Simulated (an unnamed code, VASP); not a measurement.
One calculation of TePt, two programs

Contents of INCAR:

```
SYSTEM = TePt
PREC     = Accurate       ! precision mode
ENCUT    = 520            ! plane-wave cutoff, eV
EDIFF    = 1E-7           ! SCF threshold, eV
ISMEAR   = 0              ! smearing method
SIGMA    = 0.15           ! smearing width, eV
LREAL    = .False.        ! projectors in reciprocal space
LASPH    = .True.         ! aspherical terms in the spheres
NELM     = 80             ! most SCF steps
ALGO     = Normal         ! electronic algorithm
ISIF     = 2              ! what is computed and relaxed
LWAVE    = .False.        ! write WAVECAR
LCHARG   = .False.        ! write CHGCAR
GGA      = PS             ! functional
NBANDS   = 24             ! bands
```

KPOINTS

```
regular mesh
0
Gamma
  12 12 10
  0 0 0
```

The input POSCAR:

```
TePt
1.0
    4.4398797966      0.0000000000      0.0000000000
   -2.2199398983      3.8450486937      0.0000000000
    0.0000000000      0.0000000000      5.8816800000
Te Pt
2 2
Direct
    0.3333333333      0.6666666667      0.2500000000
    0.6666666667      0.3333333333      0.7500000000
    0.0000000000      0.0000000000      0.0000000000
    0.0000000000      0.0000000000      0.5000000000
```

Input for the unnamed code:

```yaml
crystal:
  lattice:
    - [4.4398797966, 0.0, 0.0]
    - [-2.2199398983, 3.8450486937, 0.0]
    - [0.0, 0.0, 5.88168]
  atoms:
    - { symbol: Te, position: [0.3333333333, 0.6666666667, 0.25] }
    - { symbol: Te, position: [0.6666666667, 0.3333333333, 0.75] }
    - { symbol: Pt, position: [0.0, 0.0, 0.0] }
    - { symbol: Pt, position: [0.0, 0.0, 0.5] }
basis:
  ecutwfc: 420
kpoints:
  mp_grid: { grid: [12, 12, 10] }
hamiltonian:
  xc: pbesol
scf:
  occupations: { method: gaussian, width: 0.15 }
output:
  forces: true
  stress: true
  eigenvalues: true
```

Change from the starting cell: strain +0.080 along x and y, +0.080 along z, atoms carried along.

Alike in both runs: task single point; functional PBEsol; k mesh 12 × 12 × 10; occupations gaussian, width 0.15 eV; no spin polarisation.

|  | VASP | unnamed code |
| --- | --- | --- |
| version | VASP 6.6.1 | unnamed code |
| potentials or method | VASP PAW PBE potentials, release 64 (Te, Pt) | scalar-relativistic, plane waves, PAW |
| plane-wave cutoff (eV) | 520 | 420 |
| valence electrons in the cell | 32 | 68 |

```csv
,VASP,unnamed code,unnamed code less VASP
gap on the k mesh at the Fermi level (eV),none,none,-
pressure (GPa),-14.7,-14.6,+0.12
"traceless stress, the component that is largest in VASP (GPa)",-1.07,-1.08,-0.007
```

VASP's potentials were made for PBE, not for PBEsol. A gap of «none» marks a metal or a gap that the smearing closes. VASP's potentials hold 32 valence electrons a cell and the unnamed code's 68, so a difference there can come from the potentials and not from the codes.

Spin-orbit coupling is off throughout.

How long it took:

- unnamed code: 39 s of wall time on 1 thread of an Arm Neoverse N1, started by `dft run input.yaml --threads 1 --pin off --max-ram 2560MiB --backend cpu --events-out ev --progress --plain --runs-dir out`.

Each time is that of a single run on a host shared with other jobs, which can slow it. A run may also have computed things that aren't shown. The unnamed code was a development build.
